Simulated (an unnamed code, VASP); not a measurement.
## MgSe in VASP and in the unnamed code

```xyz
2
Lattice="0.0000 2.9358 2.9358 2.9358 0.0000 2.9358 2.9358 2.9358 0.0000" Properties=species:S:1:pos:R:3 pbc="T T T"
Mg    0.0000    0.0000    0.0000
Se    1.4679    1.4679    1.4679
```

Alike in both runs: functional LDA; k mesh 8 × 8 × 8; occupations gaussian, width 0.02 eV; no spin polarisation.

The unnamed code relaxed the structure, and its values are those at the end. VASP's run is a single point on that final structure, the one shown.

|  | VASP | unnamed code |
| --- | --- | --- |
| version | VASP 6.6.1 | unnamed code |
| potentials or method | VASP PAW LDA potentials, release 64 (Mg, Se), cutoff 600 eV | scalar-relativistic, plane waves, PAW |
| valence electrons in the cell | 8 | 26 |

The unnamed code gave:

| Property | Result |
| --- | --- |
| gap on the k mesh at the Fermi level (eV) | 2.55 |
| least direct gap on the mesh (eV) | 2.55 |
| pressure (GPa) | 0.0 |

Problem. Which values does VASP return?

Solution. gap on the k mesh at the Fermi level (eV): 2.57; least direct gap on the mesh (eV): 2.57; pressure (GPa): -0.2.

LDA's correlation is that of Perdew and Zunger in VASP and of Perdew and Wang (1992) in the unnamed code. VASP's potentials hold 8 valence electrons a cell and the unnamed code's 26, so a difference there can come from the potentials and not from the codes.

Cost of the runs:

|  | VASP | unnamed code |
| --- | --- | --- |
| wall time | not given | 9.7 s |
| run on | 1 core | 2 threads |
| processor | Intel Xeon Platinum 8488C (Sapphire Rapids) | Intel Xeon Platinum 8259CL (Skylake/Cascade Lake) |
| launch command | `mpirun -np 1 vasp_std > vasp.out` | `dft run input.yaml --threads 2 --pin off --max-ram 5120MiB --backend cpu --events-out ev --progress --plain --runs-dir out` |

Each run was timed once on a host shared with other jobs, which can slow it. The unnamed code's time covers its whole relaxation, of 4 steps. The unnamed code was a development build. These times show the scale of the cost.
